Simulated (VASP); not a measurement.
# P in VASP: single point with PBEsol

Aim: the single point of P with PBEsol.

Everything below comes from runs of VASP 6.6.1. Logs are shortened: lines on timing, memory, paths and dates and some standing lists are left out, and cuts for length are marked.

## 1. The cell of the first run

The typed cell holds 1 atom: a = 2.419 Å, b = 2.419 Å, c = 2.419 Å, α = 90.00°, β = 90.00°, γ = 90.00°.

This isn't the form of P at room conditions, which is orthorhombic.

## 2. Single point, PBEsol

The input, INCAR:

```
SYSTEM = P
  PREC = Accurate
  ENCUT = 520
  EDIFF = 1E-7
  ISMEAR = 0
  SIGMA = 0.1
  LREAL = .False.
  LASPH = .True.
  NELM = 80
  ALGO = Normal
  ISIF = 2
  LWAVE = .False.
  LCHARG = .False.
  GGA = PS
  NBANDS = 8
```

The input, KPOINTS:

```
Automatic mesh
0
Gamma
  24 24 24
  0 0 0
```

The input, POSCAR:

```
P
1.0
    1.7107502790      0.9877021341      1.3969920726
   -1.7107502790      0.9877021341      1.3969920726
    0.0000000000     -1.9754042682      1.3969920726
P
1
Direct
    0.5000000000      0.5000000000      0.5000000000
```

Potentials or basis: VASP PAW PBE potentials, release 64 (P).

On the command line:

```bash
$ cat potpaw_PBE.64/P/POTCAR > POTCAR
$ mpirun -np 1 vasp_std > vasp.out
```

OUTCAR:

```text
SYSTEM = P
   PREC = Accurate
   ENCUT = 520
   EDIFF = 1E-7
   ISMEAR = 0
   LREAL = .False.
   LASPH = .True.
   NELM = 80
   ISIF = 2
   GGA = PS

 ion  position               nearest neighbor table
   1  0.500  0.500  0.500-

  LATTYP: Found a trigonal (rhomboedric) cell.
 ALAT       =     2.4194645841
 COS(alpha) =     0.0000812872

  Lattice vectors:

 A1 = (   1.7107502790,   0.9877021341,   1.3969920726)
 A2 = (  -1.7107502790,   0.9877021341,   1.3969920726)
 A3 = (   0.0000000000,  -1.9754042682,   1.3969920726)

Analysis of symmetry for initial positions (statically):
=====================================================================
 Subroutine PRICEL returns:
 Original cell was already a primitive cell.

 Routine SETGRP: Setting up the symmetry group for a
 trigonal (rhombohedral) supercell.

 Subroutine GETGRP returns: Found 12 space group operations
 (whereof 12 operations were pure point group operations)
 out of a pool of 12 trial point group operations.

The static configuration has the point symmetry D_3d.

Analysis of symmetry for dynamics (positions and initial velocities):
=====================================================================
 Subroutine PRICEL returns:
 Original cell was already a primitive cell.

 Routine SETGRP: Setting up the symmetry group for a
 trigonal (rhombohedral) supercell.

 Subroutine GETGRP returns: Found 12 space group operations
 (whereof 12 operations were pure point group operations)
 out of a pool of 12 trial point group operations.

The dynamic configuration has the point symmetry D_3d.

 Subroutine INISYM returns: Found 12 space group operations
 (whereof 12 operations are pure point group operations),
 and found     1 'primitive' translations

----------------------------------------------------------------------------------------

                                     Primitive cell

  volume of cell :      14.1631

  direct lattice vectors                    reciprocal lattice vectors
     1.710750279  0.987702134  1.396992073     0.292269425  0.168741831  0.238607892
    -1.710750279  0.987702134  1.396992073    -0.292269425  0.168741831  0.238607892
     0.000000000 -1.975404268  1.396992073     0.000000000 -0.337483662  0.238607892

  length of vectors
     2.419464584  2.419464584  2.419464584     0.413314588  0.413314588  0.413314588

  position of ions in fractional coordinates (direct lattice)
     0.500000000  0.500000000  0.500000000

  ion indices of the primitive-cell ions
   primitive index   ion index
                 1           1

----------------------------------------------------------------------------------------

 KPOINTS: Automatic mesh

Automatic generation of k-mesh.
 Grid dimensions read from file:
 generate k-points for:   24   24   24

 Generating k-lattice:

  Cartesian coordinates                     Fractional coordinates (reciprocal lattice)
     0.012177893  0.007030910  0.009941995     0.041666667  0.000000000 -0.000000000
    -0.012177893  0.007030910  0.009941995     0.000000000  0.041666667 -0.000000000
     0.000000000 -0.014061819  0.009941995    -0.000000000 -0.000000000  0.041666667

  Length of vectors
     0.017221441  0.017221441  0.017221441

  Shift w.r.t. Gamma in fractional coordinates (k-lattice)
     0.000000000  0.000000000  0.000000000

 Subroutine IBZKPT returns following result:
 ===========================================

 Found   1313 irreducible k-points:

 Following reciprocal coordinates:
            Coordinates               Weight
  0.000000  0.000000  0.000000      1.000000
  0.041667 -0.000000  0.000000      6.000000
  0.083333  0.000000  0.000000      6.000000
  0.125000  0.000000  0.000000      6.000000
  0.166667  0.000000  0.000000      6.000000
  0.208333  0.000000  0.000000      6.000000
[... 16 lines left out ...]
  0.416667  0.041667  0.000000     12.000000
  0.458333  0.041667  0.000000     12.000000
 [... further k-points ...]
   k-points           NKPTS =   1313   k-points in BZ     NKDIM =   1313   number of bands    NBANDS=      8
   number of dos      NEDOS =    301   number of ions     NIONS =      1
   total plane-waves  NPLWV =   5832
   dimension x,y,z NGX =    18 NGY =   18 NGZ =   18
   dimension x,y,z NGXF=    36 NGYF=   36 NGZF=   36
   ions per type =               1
   NGX,Y,Z   is equivalent  to a cutoff of  12.37, 12.37, 12.37 a.u.
   NGXF,Y,Z  is equivalent  to a cutoff of  24.74, 24.74, 24.74 a.u.
 SYSTEM =  P
   PREC   = accura    normal or accurate (medium, high low for compatibility)
   ISTART =      0    job   : 0-new  1-cont  2-samecut
   ICHARG =      2    charge: 1-file 2-atom 10-const
   ISPIN  =      1    spin polarized calculation?
   LNONCOLLINEAR =      F non collinear calculations
   LSORBIT =      F    spin-orbit coupling
   LASPH  =      T    aspherical Exc in radial PAW
   ENCUT  =  520.0 eV  38.22 Ry    6.18 a.u.   4.50  4.50  4.50*2*pi/ulx,y,z
   NELM   =     80;   NELMIN=  2; NELMDL= -5     # of ELM steps
   EDIFF  = 0.1E-06   stopping-criterion for ELM
   LREAL  =      F    real-space projection
   EDIFFG = 0.1E-05   stopping-criterion for IOM
   NSW    =      0    number of steps for IOM
   IBRION =     -1    ionic relax: 0-MD 1-quasi-New 2-CG
   NFREE  =      0    steps in history (QN), initial steepest desc. (CG)
   ISIF   =      2    stress and relaxation
   ISYM   =      2    0-nonsym 1-usesym 2-fastsym
   POTIM  = 0.5000    time-step for ionic-motion
   TEBEG  =    0.0;   TEEND  =   0.0 temperature during run
   PSTRESS=    0.0 pullay stress
   NELECT =       5.0000    total number of electrons
   NUPDOWN=      -1.0000    fix difference up-down
   EMIN   =  10.00;   EMAX   =-10.00  energy-range for DOS
   EFERMI =   0.00;   METHOD = LEGACY
   ISMEAR =     0;   SIGMA  =   0.10  broadening in eV -4-tet -1-fermi 0-gaus
   EFERMI_NEDOS =   21; number of points for ismear=-14 and -15
   IALGO  =     38    algorithm
   IMIX   =      4    mixing-type and parameters
     AMIX     =   0.40;   BMIX     =  1.00
     AMIX_MAG =   1.60;   BMIX_MAG =  1.00
  volume/ion in A,a.u.               =      14.16        95.58
  Fermi-wavevector in a.u.,A,eV,Ry     =   1.157033  2.186474 18.214449  1.338724
  Thomas-Fermi vector in A             =   2.293648
   LORBIT       =      0    0 simple, 1 ext, 2 COOP (PROOUT), +10 PAW based schemes
   GGA     = PS    functional components
   LHFCALC =     F    Hartree Fock is set to
   AEXX    =    0.0000 exact exchange contribution
   IVDW    =     0    specifies the selected vdW correction
   LEPSILON=     F    determine dielectric tensor
   LRPA    =     F    only Hartree local field effects (RPA)
 non-spin polarized calculation
 Gauss-broadening in eV      SIGMA  =   0.10
  energy-cutoff  :      520.00
  volume of cell :       14.16
 maximum number of plane-waves:       394
 NGX is ok and might be reduce to    18

 number of electron       4.9999997 magnetization

 Free energy of the ion-electron system (eV)
  ---------------------------------------------------
  ext. energy  EPLUGINS =         0.00000000
  ---------------------------------------------------
  free energy    TOTEN  =        -5.77044511 eV

  energy without entropy =       -5.76859863  energy(sigma->0) =       -5.76952187

 E-fermi :   9.9802     XC(G=0): -11.4985

 val. band max:        9.9799931237   @ k =  -0.2083  -0.2083   0.1250
 cond. band min:       9.9805100931   @ k =   0.2083   0.2083   0.1250
 fundamental gap:      0.0005169694
 Fermi energy:         9.9801759815

 k-point     1 :       0.0000    0.0000    0.0000
  band No.  band energies     occupation
      1      -6.8072      2.00000
      2      15.1503      0.00000
      3      15.1503      0.00000
      4      15.1512      0.00000
      5      16.7903      0.00000
      6      16.7903      0.00000
      7      24.3943      0.00000
      8      34.8662      0.00000

 k-point     2 :       0.0417   -0.0000    0.0000
  band No.  band energies     occupation
      1      -6.7666      2.00000
      2      14.1891      0.00000
      3      15.1825      0.00000
      4      15.1831      0.00000
      5      16.8229      0.00000
      6      17.7025      0.00000
      7      24.5332      0.00000
      8      34.5344      0.00000

 k-point     3 :       0.0833    0.0000    0.0000
  band No.  band energies     occupation
      1      -6.6449      2.00000
      2      12.7001      0.00000
      3      15.2788      0.00000
      4      15.2794      0.00000
      5      16.9202      0.00000
      6      19.0242      0.00000
      7      24.9654      0.00000
      8      33.6806      0.00000

 k-point     4 :       0.1250    0.0000    0.0000
  band No.  band energies     occupation
      1      -6.4427      2.00000
      2      11.1712      0.00000
      3      15.4379      0.00000
      4      15.4385      0.00000
      5      17.0799      0.00000
      6      20.2259      0.00000
      7      25.7192      0.00000
      8      32.5547      0.00000

 k-point     5 :       0.1667    0.0000    0.0000
  band No.  band energies     occupation
      1      -6.1611      2.00000
      2       9.6658      1.99999
      3      15.6575      0.00000
      4      15.6581      0.00000
      5      17.2980      0.00000
      6      21.2319      0.00000
      7      26.7777      0.00000
      8      31.3237      0.00000
[... 177 lines left out ...]
 k-point    22 :       0.3750    0.0417    0.0000
  band No.  band energies     occupation
      1      -3.6475      2.00000
      2       3.1301      2.00000
      3      16.5699      0.00000
      4      17.4394      0.00000
      5      19.6238      0.00000
      6      24.5073      0.00000
      7      25.8505      0.00000
      8      25.9205      0.00000

 k-point    23 :       0.4167    0.0417    0.0000
  band No.  band energies     occupation
      1      -3.0311      2.00000
      2       2.1340      2.00000
      3      16.9190      0.00000
      4      17.7875      0.00000
      5      19.9217      0.00000
      6      24.1502      0.00000
      7      25.1406      0.00000
      8      26.2968      0.00000

 k-point    24 :       0.4583    0.0417    0.0000
  band No.  band energies     occupation
      1      -2.5040      2.00000
      2       1.3785      2.00000
      3      17.1681      0.00000
      4      18.0374      0.00000
      5      20.1295      0.00000
      6      23.7586      0.00000
      7      24.6726      0.00000
      8      26.9211      0.00000

 [... further k-points ...]

------------------------ aborting loop because EDIFF is reached ----------------------------------------

  FORCE on cell =-STRESS in cart. coord.  units (eV):
  Direction    XX          YY          ZZ          XY          YZ          ZX
  --------------------------------------------------------------------------------------
  -------------------------------------------------------------------------------------
  Total        0.0093301      0.0093301      0.0081058      0.0000000      0.0000000      0.0000000
  in kB        1.0554567      1.0554567      0.9169512      0.0000000      0.0000000      0.0000000
  external PRESSURE =       1.0092882 kB  Pullay stress =       0.0000000 kB

 VOLUME and BASIS-vectors are now :
 -----------------------------------------------------------------------------
  energy-cutoff  :      520.00
  volume of cell :       14.16
      direct lattice vectors                 reciprocal lattice vectors
     1.710750279  0.987702134  1.396992073     0.292269425  0.168741831  0.238607892
    -1.710750279  0.987702134  1.396992073    -0.292269425  0.168741831  0.238607892
     0.000000000 -1.975404268  1.396992073     0.000000000 -0.337483662  0.238607892

 POSITION                                       TOTAL-FORCE (eV/Angst)
 -----------------------------------------------------------------------------------
      0.00000      0.00000      2.09549         0.000000      0.000000      0.000000
 -----------------------------------------------------------------------------------
    total drift:                               -0.000000      0.000000      0.000000

  FREE ENERGIE OF THE ION-ELECTRON SYSTEM (eV)
  ---------------------------------------------------
  free  energy   TOTEN  =        -5.7704451148 eV

  energy  without entropy=       -5.7685986303  energy(sigma->0) =       -5.76952187
```

Wall time 64 s (1 thread of Intel Xeon 8481C, shared host); peak memory 0.22 GiB.

Results:

| Quantity | Value |
| --- | --- |
| Free energy | -5.7704 eV |
| Pressure | 0.1 GPa |
| Band gap on the k mesh | zero (an odd number of electrons rules out a gap without spin polarisation) |

Caveat: the PAW data sets were made with another functional, which shifts forces and pressure a little; an odd number of electrons without spin polarisation forces a metal; a magnetic or distorted state may lie lower.
